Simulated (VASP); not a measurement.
Input of a VASP 6.6.1 run:

File INCAR:

```
PREC = Accurate
ENCUT = 500
EDIFF = 1E-6
ISMEAR = 0
SIGMA = 0.01
LREAL = F
LASPH = T
NELM = 120
ALGO = Normal
ISIF = 2
LWAVE = F
LCHARG = T
GGA = PE
LELF = T
LVHAR = T
NBANDS = 17
GGA_COMPAT = F
```

KPOINTS

```
Automatic mesh
0
Gamma
  4 4 4
```

Contents of POSCAR:

```
TlBr
1.0
    3.9461933087      0.0000000000      0.0000000000
    0.0000000000      3.9461933087      0.0000000000
    0.0000000000      0.0000000000      3.9461933087
Tl Br
1 1
Direct
    0.0000000000      0.0000000000      0.0000000000
    0.5000000000      0.5000000000      0.5000000000
```

Potentials or basis: VASP PAW PBE potentials, release 64 (Tl_d, Br).

The run is started by

```console
$ cat potpaw_PBE.64/Tl_d/POTCAR potpaw_PBE.64/Br/POTCAR > POTCAR
$ mpirun -np 1 vasp_std > vasp.out
```

(1) Estimate the band gap on the k mesh.

(2) Estimate the pressure.

Answers

(1) 1.78 eV.

(2) 2.0 GPa.

Caveat: spin-orbit coupling is left out, which moves the levels of the heavy elements.

Run time: the PBE single point behind this (2 atoms in its input) took 23 s on one MPI rank of Intel Xeon 8259CL. The host was shared with other jobs.
